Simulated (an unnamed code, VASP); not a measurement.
**Zn in VASP and in the unnamed code**

```
CELL_PARAMETERS angstrom
2.61350 0.00000 0.00000
-1.30675 2.26336 0.00000
0.00000 0.00000 9.75888
ATOMIC_POSITIONS crystal
Zn 0.00000 0.00000 0.00000
Zn 0.00000 0.00000 0.50000
Zn 0.33333 0.66667 0.25000
Zn 0.66667 0.33333 0.75000
```

Alike in both runs: functional r2SCAN; k mesh 13 × 13 × 4; occupations fermi-dirac, width 0.1 eV; no spin polarisation.

The unnamed code relaxed the structure, and its values are those at the end. VASP's run is a single point on that final structure, the one shown.

|  | VASP | unnamed code |
| --- | --- | --- |
| version | VASP 6.6.1 | unnamed code |
| potentials or method | VASP PAW PBE potentials, release 64 (Zn) | plane waves (500 eV) with PAW, scalar-relativistic |
| plane-wave cutoff (eV) | 520 | 500 |
| valence electrons in the cell | 48 | 48 |

VASP gave:

| Item | Value |
| --- | --- |
| pressure (GPa) | 0.4 |

Which values does the unnamed code return?

Pressure (GPa): 0.0.

VASP's potentials were made for PBE, not for r2SCAN.

How long it took:

- unnamed code: 147 s of wall time on 1 thread of an Intel Xeon Platinum 8259CL (Skylake/Cascade Lake), started by `dft run input.yaml --threads 1 --pin off --max-ram 3584MiB --backend cpu --events-out ev --progress --plain --runs-dir out`.

Each run was timed once on a host shared with other jobs, which can slow it. The unnamed code's time covers its whole relaxation, of 9 steps. The unnamed code was a development build. These times show the scale of the cost.
